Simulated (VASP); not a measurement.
# RuS2 (I4/mmm) in VASP: single point with PBE

Aim: the single point of RuS2 with PBE.

All numbers are computed with VASP 6.6.1; they aren't measurements. Logs are shortened: lines on timing, memory, paths and dates and some standing lists are left out, and cuts for length are marked.

### 1 The cell of the first run

Symmetry: I4/mmm, No. 139, tetragonal system. The conventional cell has a = 2.882 Å, b = 2.882 Å, c = 13.420 Å, α = 90.00°, β = 90.00°, γ = 90.00°. Within 3.3 Å of Ru (site symmetry 4/mmm) lie 8 S at 2.51 Å and 4 Ru at 2.88 Å. Within 3.3 Å of S (site symmetry 4mm) lie 4 Ru at 2.51 Å and 5 S at 2.88 to 2.93 Å.

### 2 Single point, PBE

The input, INCAR:

```
SYSTEM = RuS2
PREC = Accurate
ENCUT = 500
EDIFF = 1E-6
ISMEAR = 0
SIGMA = 0.1
LREAL = .FALSE.
LASPH = .TRUE.
NELM = 120
ALGO = Normal
ISIF = 2
LWAVE = .FALSE.
LCHARG = .FALSE.
GGA = PE
NBANDS = 20
GGA_COMPAT = .FALSE.
```

The input, KPOINTS:

```
Automatic mesh
0
G
  6 6 6
  0 0 0
```

The input, POSCAR:

```
RuS2
1.0
   -1.4410443599      1.4410443599      6.7100380611
    1.4410443599     -1.4410443599      6.7100380611
    1.4410443599      1.4410443599     -6.7100380611
Ru S
1 2
Direct
    0.0000000000      0.0000000000      0.0000000000
    0.6091033637      0.6091033637      0.0000000000
    0.3908966363      0.3908966363      0.0000000000
```

Potentials or basis: VASP PAW PBE potentials, release 64 (Ru_pv, S).

Started as:

```console
$ cat potpaw_PBE.64/Ru_pv/POTCAR potpaw_PBE.64/S/POTCAR > POTCAR
$ mpirun -np 1 vasp_std > vasp.out
```

OUTCAR:

```text
SYSTEM = RuS2
   PREC = Accurate
   ENCUT = 500
   EDIFF = 1E-6
   ISMEAR = 0
   LREAL = .FALSE.
   LASPH = .TRUE.
   NELM = 120
   ISIF = 2
   GGA = PE

 ion  position               nearest neighbor table
   1  0.000  0.000  0.000-   2 2.51   2 2.51   2 2.51   3 2.51   2 2.51   3 2.51   3 2.51   3 2.51

   2  0.609  0.609  0.000-   1 2.51   1 2.51   1 2.51   1 2.51
   3  0.391  0.391  0.000-   1 2.51   1 2.51   1 2.51   1 2.51

  LATTYP: Found a body centered tetragonal cell.
 ALAT       =     2.8820887198
 C/A-ratio  =     4.6563716203

  Lattice vectors:

 A1 = (  -1.4410443599,   1.4410443599,   6.7100380611)
 A2 = (   1.4410443599,  -1.4410443599,   6.7100380611)
 A3 = (   1.4410443599,   1.4410443599,  -6.7100380611)

Analysis of symmetry for initial positions (statically):
=====================================================================
 Subroutine PRICEL returns:
 Original cell was already a primitive cell.

 Routine SETGRP: Setting up the symmetry group for a
 body centered tetragonal supercell.

 Subroutine GETGRP returns: Found 16 space group operations
 (whereof 16 operations were pure point group operations)
 out of a pool of 16 trial point group operations.

The static configuration has the point symmetry D_4h.

Analysis of symmetry for dynamics (positions and initial velocities):
=====================================================================
 Subroutine PRICEL returns:
 Original cell was already a primitive cell.

 Routine SETGRP: Setting up the symmetry group for a
 body centered tetragonal supercell.

 Subroutine GETGRP returns: Found 16 space group operations
 (whereof 16 operations were pure point group operations)
 out of a pool of 16 trial point group operations.

The dynamic configuration has the point symmetry D_4h.

 Subroutine INISYM returns: Found 16 space group operations
 (whereof 16 operations are pure point group operations),
 and found     1 'primitive' translations

----------------------------------------------------------------------------------------

                                     Primitive cell

  volume of cell :      55.7365

  direct lattice vectors                    reciprocal lattice vectors
    -1.441044360  1.441044360  6.710038061     0.000000000  0.346970582  0.074515226
     1.441044360 -1.441044360  6.710038061     0.346970582  0.000000000  0.074515226
     1.441044360  1.441044360 -6.710038061     0.346970582  0.346970582  0.000000000

  length of vectors
     7.012690530  7.012690530  7.012690530     0.354881816  0.354881816  0.490690503

[... 83 lines left out ...]
   LREAL  =      F    real-space projection
   EDIFFG = 0.1E-04   stopping-criterion for IOM
   NSW    =      0    number of steps for IOM
   IBRION =     -1    ionic relax: 0-MD 1-quasi-New 2-CG
   NFREE  =      0    steps in history (QN), initial steepest desc. (CG)
   ISIF   =      2    stress and relaxation
   ISYM   =      2    0-nonsym 1-usesym 2-fastsym
   POTIM  = 0.5000    time-step for ionic-motion
   TEBEG  =    0.0;   TEEND  =   0.0 temperature during run
   PSTRESS=    0.0 pullay stress
   NELECT =      26.0000    total number of electrons
   NUPDOWN=      -1.0000    fix difference up-down
   EMIN   =  10.00;   EMAX   =-10.00  energy-range for DOS
   EFERMI =   0.00;   METHOD = LEGACY
   ISMEAR =     0;   SIGMA  =   0.10  broadening in eV -4-tet -1-fermi 0-gaus
   EFERMI_NEDOS =   21; number of points for ismear=-14 and -15
   IALGO  =     38    algorithm
   IMIX   =      4    mixing-type and parameters
     AMIX     =   0.40;   BMIX     =  1.00
     AMIX_MAG =   1.60;   BMIX_MAG =  1.00
  volume/ion in A,a.u.               =      18.58       125.38
  Fermi-wavevector in a.u.,A,eV,Ry     =   1.269656  2.399302 21.932949  1.612026
  Thomas-Fermi vector in A             =   2.402685
   LORBIT       =      0    0 simple, 1 ext, 2 COOP (PROOUT), +10 PAW based schemes
   GGA     = PE    functional components
   LHFCALC =     F    Hartree Fock is set to
   AEXX    =    0.0000 exact exchange contribution
   IVDW    =     0    specifies the selected vdW correction
   LEPSILON=     F    determine dielectric tensor
   LRPA    =     F    only Hartree local field effects (RPA)
 non-spin polarized calculation
 Gauss-broadening in eV      SIGMA  =   0.10
  energy-cutoff  :      500.00
  volume of cell :       55.74
 maximum number of plane-waves:      1436
 NGX is ok and might be reduce to    54

 number of electron      25.9999996 magnetization

 Free energy of the ion-electron system (eV)
  ---------------------------------------------------
  ext. energy  EPLUGINS =         0.00000000
  ---------------------------------------------------
  free energy    TOTEN  =       -17.32392066 eV

  energy without entropy =      -17.31294285  energy(sigma->0) =      -17.31843175

 E-fermi :   6.8208     XC(G=0): -10.3255

 val. band max:        6.6628535802   @ k =   0.5000   0.3333  -0.0000
 cond. band min:       6.8597090342   @ k =   0.5000   0.3333  -0.0000
 fundamental gap:      0.1968554540
 Fermi energy:         6.8207974590

 k-point     1 :       0.0000    0.0000    0.0000
  band No.  band energies     occupation
      1     -36.6037      2.00000
      2     -36.6037      2.00000
      3     -36.5872      2.00000
      4      -9.1412      2.00000
      5      -7.5747      2.00000
      6      -0.6184      2.00000
[... 541 lines left out ...]
     19      14.7255      0.00000
     20      16.6500      0.00000

 [... further k-points ...]

------------------------ aborting loop because EDIFF is reached ----------------------------------------

  FORCE on cell =-STRESS in cart. coord.  units (eV):
  Direction    XX          YY          ZZ          XY          YZ          ZX
  --------------------------------------------------------------------------------------
  -------------------------------------------------------------------------------------
  Total       -0.0547293     -0.0547293     -0.0019316      0.0000000     -0.0000000     -0.0000000
  in kB       -1.5732250     -1.5732250     -0.0555247      0.0000000     -0.0000000     -0.0000000
  external PRESSURE =      -1.0673249 kB  Pullay stress =       0.0000000 kB

 VOLUME and BASIS-vectors are now :
 -----------------------------------------------------------------------------
  energy-cutoff  :      500.00
  volume of cell :       55.74
      direct lattice vectors                 reciprocal lattice vectors
    -1.441044360  1.441044360  6.710038061     0.000000000  0.346970582  0.074515226
     1.441044360 -1.441044360  6.710038061     0.346970582  0.000000000  0.074515226
     1.441044360  1.441044360 -6.710038061     0.346970582  0.346970582  0.000000000

 POSITION                                       TOTAL-FORCE (eV/Angst)
 -----------------------------------------------------------------------------------
      0.00000      0.00000      0.00000         0.000000      0.000000      0.000000
      0.00000      0.00000      8.17421        -0.000000     -0.000000     -0.003370
      0.00000      0.00000      5.24586         0.000000      0.000000      0.003370
 -----------------------------------------------------------------------------------
    total drift:                                0.000000     -0.000000     -0.000000

  FREE ENERGIE OF THE ION-ELECTRON SYSTEM (eV)
  ---------------------------------------------------
  free  energy   TOTEN  =       -17.3239206611 eV

  energy  without entropy=      -17.3129428458  energy(sigma->0) =      -17.31843175
```

OSZICAR:

```text
N       E                     dE             d eps       ncg     rms          rms(c)
DAV:   1     0.180895034820E+03    0.18090E+03   -0.13885E+04  1288   0.117E+03
DAV:   2    -0.995444390763E+01   -0.19085E+03   -0.18558E+03  1428   0.304E+02
DAV:   3    -0.180990719896E+02   -0.81446E+01   -0.80381E+01  1452   0.591E+01
DAV:   4    -0.182498526249E+02   -0.15078E+00   -0.15052E+00  1512   0.808E+00
DAV:   5    -0.182539244506E+02   -0.40718E-02   -0.40710E-02  1532   0.120E+00    0.199E+01
DAV:   6    -0.185948540708E+02   -0.34093E+00   -0.22375E+01  1324   0.258E+01    0.143E+01
DAV:   7    -0.174857145819E+02    0.11091E+01   -0.14642E+01  1292   0.212E+01    0.722E+00
DAV:   8    -0.173324101526E+02    0.15330E+00   -0.62874E-01  1376   0.529E+00    0.149E+00
DAV:   9    -0.173240825131E+02    0.83276E-02   -0.68390E-02  1308   0.153E+00    0.472E-01
DAV:  10    -0.173238698639E+02    0.21265E-03   -0.52526E-03  1396   0.508E-01    0.107E-01
DAV:  11    -0.173238945593E+02   -0.24695E-04   -0.21601E-04  1564   0.972E-02    0.823E-02
DAV:  12    -0.173239051334E+02   -0.10574E-04   -0.53450E-05  1460   0.413E-02    0.259E-02
DAV:  13    -0.173239207341E+02   -0.15601E-04   -0.21475E-05  1324   0.318E-02    0.959E-03
DAV:  14    -0.173239206611E+02    0.73006E-07   -0.56104E-06  1260   0.161E-02
   1 F= -.17323921E+02 E0= -.17318432E+02  d E =-.109778E-01
```

Run time: 92 s. Hardware: 1 thread of Intel Xeon 8481C, shared host; peak memory 0.38 GiB.

Results:

```yaml
Free_energy: -17.3239 eV
Pressure: -0.1 GPa
Largest_force: 0.003 eV/Å
Band_gap_on_the_k_mesh: zero (bands 13 and 14 overlap by 1.12 eV)
```

Forces in eV/Å, atoms in the order of the input:
```
Ru   0.000  0.000  0.000
S    0.000  0.000 -0.003
S    0.000  0.000  0.003
```

Stress tensor (GPa, compression positive):
```
-0.16  0.00  0.00
 0.00 -0.16  0.00
 0.00  0.00 -0.01
```

Levels at points of the mesh, in eV from the Fermi level:
| k point | band 11 | band 12 | band 13 | band 14 | band 15 | band 16 |
| --- | --- | --- | --- | --- | --- | --- |
| (0.00, 0.00, 0.00) | -1.90 | -1.05 | -0.64 | -0.64 | 2.63 | 2.63 |
| (0.50, 0.00, 0.00) | -3.62 | -1.73 | 0.33 | 0.69 | 1.71 | 2.69 |
| (0.50, 0.50, 0.00) | -2.11 | -0.57 | 0.45 | 0.86 | 1.07 | 2.54 |
| (0.50, 0.50, 0.50) | -1.44 | -1.05 | -0.67 | -0.67 | 2.69 | 2.69 |

Caveat: the k points lie up to 0.37 Å⁻¹ apart, too coarse for converged energies and pressures of a metal.

The gap in the log of VASP goes by the Fermi energy; the results here count the filled bands.